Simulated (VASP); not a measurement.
# Cu (Fm-3m) in VASP: notebook

Runs on Cu. Level: LDA. Tasks: single point, relaxation of cell and atoms.

All numbers are computed with VASP 6.6.1; they aren't measurements. Logs are shortened: lines on timing, memory, paths and dates and some standing lists are left out, and cuts for length are marked.

### 1 The cell of the first run

Symmetry: Fm-3m, No. 225, cubic system. The conventional cell has a = 3.517 Å, b = 3.517 Å, c = 3.517 Å, α = 90.00°, β = 90.00°, γ = 90.00°. Within 3.3 Å of Cu (site symmetry m-3m) lie 12 Cu at 2.49 Å.

### 2 Single point, LDA

INCAR

```
PREC = Accurate
ENCUT = 600
EDIFF = 1E-6
ISMEAR = -1
SIGMA = 0.1
LREAL = F
LASPH = T
NELM = 120
ALGO = Normal
ISIF = 2
LWAVE = F
LCHARG = F
NBANDS = 12
GGA_COMPAT = F
```

KPOINTS

```
regular mesh
0
Gamma
  15 15 15
```

POSCAR

```
Cu
1.0
    0.0000000000      1.7586975117      1.7586975117
    1.7586975117      0.0000000000      1.7586975117
    1.7586975117      1.7586975117      0.0000000000
Cu
1
Direct
    0.0000000000      0.0000000000      0.0000000000
```

Potentials or basis: VASP PAW LDA potentials, release 64 (Cu).

Launch:

```sh
> cat potpaw_LDA.64/Cu/POTCAR > POTCAR
> mpirun -np 1 vasp_std > vasp.out
```

OUTCAR:

```text
PREC = Accurate
   ENCUT = 600
   EDIFF = 1E-6
   ISMEAR = -1
   LREAL = F
   LASPH = T
   NELM = 120
   ISIF = 2

 ion  position               nearest neighbor table
   1  0.000  0.000  0.000-

  LATTYP: Found a face centered cubic cell.
 ALAT       =     3.5173950234

  Lattice vectors:

 A1 = (   0.0000000000,   1.7586975117,   1.7586975117)
 A2 = (   1.7586975117,   0.0000000000,   1.7586975117)
 A3 = (   1.7586975117,   1.7586975117,   0.0000000000)

Analysis of symmetry for initial positions (statically):
=====================================================================
 Subroutine PRICEL returns:
 Original cell was already a primitive cell.

 Routine SETGRP: Setting up the symmetry group for a
 face centered cubic supercell.

 Subroutine GETGRP returns: Found 48 space group operations
 (whereof 48 operations were pure point group operations)
 out of a pool of 48 trial point group operations.

The static configuration has the point symmetry O_h .

Analysis of symmetry for dynamics (positions and initial velocities):
=====================================================================
 Subroutine PRICEL returns:
 Original cell was already a primitive cell.

 Routine SETGRP: Setting up the symmetry group for a
 face centered cubic supercell.

 Subroutine GETGRP returns: Found 48 space group operations
 (whereof 48 operations were pure point group operations)
 out of a pool of 48 trial point group operations.

The dynamic configuration has the point symmetry O_h .

 Subroutine INISYM returns: Found 48 space group operations
 (whereof 48 operations are pure point group operations),
 and found     1 'primitive' translations

----------------------------------------------------------------------------------------

                                     Primitive cell

  volume of cell :      10.8794

  direct lattice vectors                    reciprocal lattice vectors
     0.000000000  1.758697512  1.758697512    -0.284301306  0.284301306  0.284301306
     1.758697512  0.000000000  1.758697512     0.284301306 -0.284301306  0.284301306
     1.758697512  1.758697512  0.000000000     0.284301306  0.284301306 -0.284301306

  length of vectors
     2.487173873  2.487173873  2.487173873     0.492424307  0.492424307  0.492424307

  position of ions in fractional coordinates (direct lattice)
     0.000000000  0.000000000  0.000000000

  ion indices of the primitive-cell ions
   primitive index   ion index
                 1           1

----------------------------------------------------------------------------------------

 KPOINTS: regular mesh

Automatic generation of k-mesh.
 Grid dimensions read from file:
 generate k-points for:   15   15   15

 Generating k-lattice:

  Cartesian coordinates                     Fractional coordinates (reciprocal lattice)
    -0.018953420  0.018953420  0.018953420     0.066666667  0.000000000  0.000000000
     0.018953420 -0.018953420  0.018953420     0.000000000  0.066666667  0.000000000
     0.018953420  0.018953420 -0.018953420     0.000000000  0.000000000  0.066666667

  Length of vectors
     0.032828287  0.032828287  0.032828287

  Shift w.r.t. Gamma in fractional coordinates (k-lattice)
     0.000000000  0.000000000  0.000000000

 Subroutine IBZKPT returns following result:
 ===========================================

 Found    120 irreducible k-points:

 Following reciprocal coordinates:
            Coordinates               Weight
  0.000000  0.000000  0.000000      1.000000
  0.066667  0.000000  0.000000      8.000000
  0.133333  0.000000  0.000000      8.000000
  0.200000  0.000000  0.000000      8.000000
  0.266667  0.000000  0.000000      8.000000
  0.333333  0.000000  0.000000      8.000000
[... 16 lines left out ...]
  0.133333  0.133333  0.000000      6.000000
  0.200000  0.133333  0.000000     24.000000
 [... further k-points ...]
   k-points           NKPTS =    120   k-points in BZ     NKDIM =    120   number of bands    NBANDS=     12
   number of dos      NEDOS =    301   number of ions     NIONS =      1
   total plane-waves  NPLWV =   8000
   dimension x,y,z NGX =    20 NGY =   20 NGZ =   20
   dimension x,y,z NGXF=    40 NGYF=   40 NGZF=   40
   ions per type =               1
   NGX,Y,Z   is equivalent  to a cutoff of  13.37, 13.37, 13.37 a.u.
   NGXF,Y,Z  is equivalent  to a cutoff of  26.74, 26.74, 26.74 a.u.
 SYSTEM =  unknown system
   PREC   = accura    normal or accurate (medium, high low for compatibility)
   ISTART =      0    job   : 0-new  1-cont  2-samecut
   ICHARG =      2    charge: 1-file 2-atom 10-const
   ISPIN  =      1    spin polarized calculation?
   LNONCOLLINEAR =      F non collinear calculations
   LSORBIT =      F    spin-orbit coupling
   LASPH  =      T    aspherical Exc in radial PAW
   ENCUT  =  600.0 eV  44.10 Ry    6.64 a.u.   4.97  4.97  4.97*2*pi/ulx,y,z
   NELM   =    120;   NELMIN=  2; NELMDL= -5     # of ELM steps
   EDIFF  = 0.1E-05   stopping-criterion for ELM
   LREAL  =      F    real-space projection
   EDIFFG = 0.1E-04   stopping-criterion for IOM
   NSW    =      0    number of steps for IOM
   IBRION =     -1    ionic relax: 0-MD 1-quasi-New 2-CG
   NFREE  =      0    steps in history (QN), initial steepest desc. (CG)
   ISIF   =      2    stress and relaxation
   ISYM   =      2    0-nonsym 1-usesym 2-fastsym
   POTIM  = 0.5000    time-step for ionic-motion
   TEBEG  =    0.0;   TEEND  =   0.0 temperature during run
   PSTRESS=    0.0 pullay stress
   NELECT =      11.0000    total number of electrons
   NUPDOWN=      -1.0000    fix difference up-down
   EMIN   =  10.00;   EMAX   =-10.00  energy-range for DOS
   EFERMI =   0.00;   METHOD = LEGACY
   ISMEAR =    -1;   SIGMA  =   0.10  broadening in eV -4-tet -1-fermi 0-gaus
   EFERMI_NEDOS =   21; number of points for ismear=-14 and -15
   IALGO  =     38    algorithm
   IMIX   =      4    mixing-type and parameters
     AMIX     =   0.40;   BMIX     =  1.00
     AMIX_MAG =   1.60;   BMIX_MAG =  1.00
  volume/ion in A,a.u.               =      10.88        73.42
  Fermi-wavevector in a.u.,A,eV,Ry     =   1.643127  3.105061 36.733931  2.699868
  Thomas-Fermi vector in A             =   2.733314
   LORBIT       =      0    0 simple, 1 ext, 2 COOP (PROOUT), +10 PAW based schemes
   GGA     = CA    functional components
   LHFCALC =     F    Hartree Fock is set to
   AEXX    =    0.0000 exact exchange contribution
   IVDW    =     0    specifies the selected vdW correction
   LEPSILON=     F    determine dielectric tensor
   LRPA    =     F    only Hartree local field effects (RPA)
 non-spin polarized calculation
  energy-cutoff  :      600.00
  volume of cell :       10.88
 maximum number of plane-waves:       375
   NGX =  9   NGY =  9   NGZ =  9

 number of electron      10.9999997 magnetization

 Free energy of the ion-electron system (eV)
  ---------------------------------------------------
  ext. energy  EPLUGINS =         0.00000000
  ---------------------------------------------------
  free energy    TOTEN  =        -4.71211121 eV

  energy without entropy =       -4.70265895  energy(sigma->0) =       -4.70738508

 E-fermi :   8.4988     XC(G=0): -13.5901

 val. band max:        8.4907047652   @ k =  -0.4667   0.1333   0.0667
 cond. band min:       8.6452616985   @ k =   0.4667   0.2667   0.0000
 fundamental gap:      0.1545569333
 Fermi energy:         8.4988413285

 k-point     1 :       0.0000    0.0000    0.0000
  band No.  band energies     occupation
      1      -1.5775      2.00000
      2       5.0686      2.00000
      3       5.0686      2.00000
      4       5.0686      2.00000
      5       6.0192      2.00000
      6       6.0192      2.00000
      7      31.7416      0.00000
      8      34.8680      0.00000
      9      34.8680      0.00000
     10      34.8680      0.00000
     11      37.4860      0.00000
     12      37.4860      0.00000

 k-point     2 :       0.0667    0.0000    0.0000
  band No.  band energies     occupation
      1      -1.4058      2.00000
      2       5.0294      2.00000
      3       5.1032      2.00000
      4       5.1032      2.00000
      5       6.0054      2.00000
      6       6.0054      2.00000
      7      30.8444      0.00000
      8      33.1189      0.00000
      9      34.3762      0.00000
     10      34.3762      0.00000
     11      38.2029      0.00000
     12      38.2029      0.00000

 k-point     3 :       0.1333    0.0000    0.0000
  band No.  band energies     occupation
      1      -0.9002      2.00000
      2       4.9281      2.00000
      3       5.1861      2.00000
      4       5.1861      2.00000
      5       5.9837      2.00000
      6       5.9837      2.00000
      7      27.6835      0.00000
      8      32.4951      0.00000
      9      33.5606      0.00000
     10      33.5606      0.00000
     11      39.3455      0.00000
     12      39.5044      0.00000
[... 286 lines left out ...]
 k-point    23 :       0.1333    0.1333    0.0000
  band No.  band energies     occupation
      1      -0.6775      2.00000
      2       4.7919      2.00000
      3       5.2972      2.00000
      4       5.2972      2.00000
      5       5.7756      2.00000
      6       6.1211      2.00000
      7      29.9539      0.00000
      8      30.4524      0.00000
      9      30.4524      0.00000
     10      32.2159      0.00000
     11      37.6600      0.00000
     12      41.2142      0.00000

 k-point    24 :       0.2000    0.1333    0.0000
  band No.  band energies     occupation
      1      -0.0864      2.00000
      2       4.6556      2.00000
      3       5.3772      2.00000
      4       5.4080      2.00000
      5       5.7298      2.00000
      6       6.1778      2.00000
      7      26.9210      0.00000
      8      29.3311      0.00000
      9      30.2751      0.00000
     10      32.5074      0.00000
     11      35.8705      0.00000
     12      41.2927      0.00000

 [... further k-points ...]

------------------------ aborting loop because EDIFF is reached ----------------------------------------

  FORCE on cell =-STRESS in cart. coord.  units (eV):
  Direction    XX          YY          ZZ          XY          YZ          ZX
  --------------------------------------------------------------------------------------
  -------------------------------------------------------------------------------------
  Total        0.0662478      0.0662478      0.0662478      0.0000000      0.0000000      0.0000000
  in kB        9.7561559      9.7561559      9.7561559      0.0000000      0.0000000      0.0000000
  external PRESSURE =       9.7561559 kB  Pullay stress =       0.0000000 kB

 VOLUME and BASIS-vectors are now :
 -----------------------------------------------------------------------------
  energy-cutoff  :      600.00
  volume of cell :       10.88
      direct lattice vectors                 reciprocal lattice vectors
     0.000000000  1.758697512  1.758697512    -0.284301306  0.284301306  0.284301306
     1.758697512  0.000000000  1.758697512     0.284301306 -0.284301306  0.284301306
     1.758697512  1.758697512  0.000000000     0.284301306  0.284301306 -0.284301306

 POSITION                                       TOTAL-FORCE (eV/Angst)
 -----------------------------------------------------------------------------------
      0.00000      0.00000      0.00000        -0.000000     -0.000000     -0.000000
 -----------------------------------------------------------------------------------
    total drift:                                0.000000      0.000000      0.000000

  FREE ENERGIE OF THE ION-ELECTRON SYSTEM (eV)
  ---------------------------------------------------
  free  energy   TOTEN  =        -4.7121112127 eV

  energy  without entropy=       -4.7026589487  energy(sigma->0) =       -4.70738508
```

Run time: 29 s. Hardware: 1 thread of Intel Xeon 8481C, shared host; peak memory 0.13 GiB.

Results:

* Free energy: -4.7121 eV
* Pressure: 1.0 GPa
* Band gap on the k mesh: zero (an odd number of electrons rules out a gap without spin polarisation)

### 3 Relaxation of cell and atoms, LDA

This run uses another cell than the first one, of 11.81 Å³/atom.

INCAR

```
PREC = Accurate
ENCUT = 600
EDIFF = 1E-7
ISMEAR = -1
SIGMA = 0.1
LREAL = F
LASPH = T
NELM = 120
ALGO = Normal
ISIF = 3
LWAVE = F
LCHARG = F
GGA = CA
IBRION = 2
NSW = 80
EDIFFG = -0.01
GGA_COMPAT = F
NELMIN = 4
```

KPOINTS

```
Automatic mesh
0
Gamma
  15 15 15
```

POSCAR

```
Cu
1.0
    0.0000000000      1.8074800000      1.8074800000
    1.8074800000      0.0000000000      1.8074800000
    1.8074800000      1.8074800000      0.0000000000
Cu
1
Direct
    0.0000000000      0.0000000000      0.0000000000
```

Potentials or basis: VASP PAW LDA potentials, release 64 (Cu).

Launch:

```sh
> cat potpaw_LDA.64/Cu/POTCAR > POTCAR
> mpirun -np 1 vasp_std > vasp.out
```

OUTCAR:

```text
PREC = Accurate
   ENCUT = 600
   EDIFF = 1E-7
   ISMEAR = -1
   LREAL = F
   LASPH = T
   NELM = 120
   ISIF = 3
   GGA = CA
   IBRION = 2
   NSW = 80
   EDIFFG = -0.01
   NELMIN = 4

 ion  position               nearest neighbor table
   1  0.000  0.000  0.000-

  LATTYP: Found a face centered cubic cell.
 ALAT       =     3.6149600000

  Lattice vectors:

 A1 = (   0.0000000000,   1.8074800000,   1.8074800000)
 A2 = (   1.8074800000,   0.0000000000,   1.8074800000)
 A3 = (   1.8074800000,   1.8074800000,   0.0000000000)

Analysis of symmetry for initial positions (statically):
=====================================================================
 Subroutine PRICEL returns:
 Original cell was already a primitive cell.

 Routine SETGRP: Setting up the symmetry group for a
 face centered cubic supercell.

 Subroutine GETGRP returns: Found 48 space group operations
 (whereof 48 operations were pure point group operations)
 out of a pool of 48 trial point group operations.

The static configuration has the point symmetry O_h .

Analysis of symmetry for dynamics (positions and initial velocities):
[... 166 lines left out ...]
  in kB     -117.3249503   -117.3249503   -117.3249503      0.0000000      0.0000000     -0.0000000
  external PRESSURE =    -117.3249503 kB  Pullay stress =       0.0000000 kB
[... 57 lines left out ...]
--------------------------------------- Ionic step        3  -------------------------------------------

 number of electron      11.0000001 magnetization

 Free energy of the ion-electron system (eV)
  ---------------------------------------------------
  ext. energy  EPLUGINS =         0.00000000
  ---------------------------------------------------
  free energy    TOTEN  =        -4.71267377 eV

  energy without entropy =       -4.70314447  energy(sigma->0) =       -4.70790912

 E-fermi :   8.4269     XC(G=0): -13.5589

 val. band max:        8.4223318540   @ k =  -0.4667   0.1333   0.0667
 cond. band min:       8.5714381957   @ k =   0.4667   0.2667   0.0000
 fundamental gap:      0.1491063417
 Fermi energy:         8.4269204252

 k-point     1 :       0.0000    0.0000    0.0000
  band No.  band energies     occupation
      1      -1.6066      2.00000
      2       5.0152      2.00000
      3       5.0152      2.00000
      4       5.0152      2.00000
      5       5.9582      2.00000
      6       5.9582      2.00000
      7      31.6307      0.00000
      8      34.7142      0.00000
      9      34.7142      0.00000
[... 265 lines left out ...]
 k-point    24 :       0.2000    0.1333    0.0000
  band No.  band energies     occupation
      1      -0.1209      2.00000
      2       4.6058      2.00000
      3       5.3216      2.00000
      4       5.3521      2.00000
      5       5.6714      2.00000
      6       6.1156      2.00000
      7      26.7923      0.00000
      8      29.1891      0.00000
      9      30.1496      0.00000

 [... further k-points ...]

------------------------ aborting loop because EDIFF is reached ----------------------------------------

  FORCE on cell =-STRESS in cart. coord.  units (eV):
  Direction    XX          YY          ZZ          XY          YZ          ZX
  --------------------------------------------------------------------------------------
  -------------------------------------------------------------------------------------
  Total       -0.0038764     -0.0038764     -0.0038764     -0.0000000     -0.0000000      0.0000000
  in kB       -0.5679186     -0.5679186     -0.5679186     -0.0000000     -0.0000000      0.0000000
  external PRESSURE =      -0.5679186 kB  Pullay stress =       0.0000000 kB
[... 16 lines left out ...]
  FREE ENERGIE OF THE ION-ELECTRON SYSTEM (eV)
  ---------------------------------------------------
  free  energy   TOTEN  =        -4.7126737686 eV

  energy  without entropy=       -4.7031444670  energy(sigma->0) =       -4.70790912

 reached required accuracy - stopping structural energy minimisation
```

Wall time 33 s (1 thread of Intel Xeon 8481C, shared host); peak memory 0.14 GiB.

Results:

```
Free energy                           : -4.7127 eV
Relaxed volume                        : 10.94 Å³/atom
Relaxed cell                          : a = 2.491 Å, b = 2.491 Å, c = 2.491 Å, α = 60.00°, β = 60.00°, γ = 60.00°
Space group after relaxing (to 0.1 Å) : Fm-3m (No. 225)
Energy gained by relaxing             : 34.8 meV/atom
Ionic steps                           : 3
Pressure after relaxing               : -0.1 GPa
Band gap on the k mesh                : zero (an odd number of electrons rules out a gap without spin polarisation)
```

Step by step:
| step | energy change (eV) | largest force (eV/Å) | pressure (GPa) | volume (Å³) |
| --- | --- | --- | --- | --- |
| 1 | 0.0000 | 0.0000 | -11.73 | 11.81 |
| 2 | -0.0178 | 0.0000 | 10.55 | 10.39 |
| 3 | -0.0348 | 0.0000 | -0.06 | 10.94 |

Final structure:
```
CELL_PARAMETERS angstrom
0.00000 1.76174 1.76174
1.76174 0.00000 1.76174
1.76174 1.76174 0.00000
ATOMIC_POSITIONS crystal
Cu 0.00000 0.00000 0.00000
```

Levels at points of the mesh, in eV from the Fermi level:
| k point | band 2 | band 3 | band 4 | band 5 | band 6 | band 7 | band 8 | band 9 |
| --- | --- | --- | --- | --- | --- | --- | --- | --- |
| (0.00, 0.00, 0.00) | -3.41 | -3.41 | -3.41 | -2.47 | -2.47 | 23.20 | 26.29 | 26.29 |

LDA usually gives volumes a few per cent too small. Zero-point motion and thermal expansion aren't in these numbers.

The gap in the log of VASP goes by the Fermi energy; the results here count the filled bands.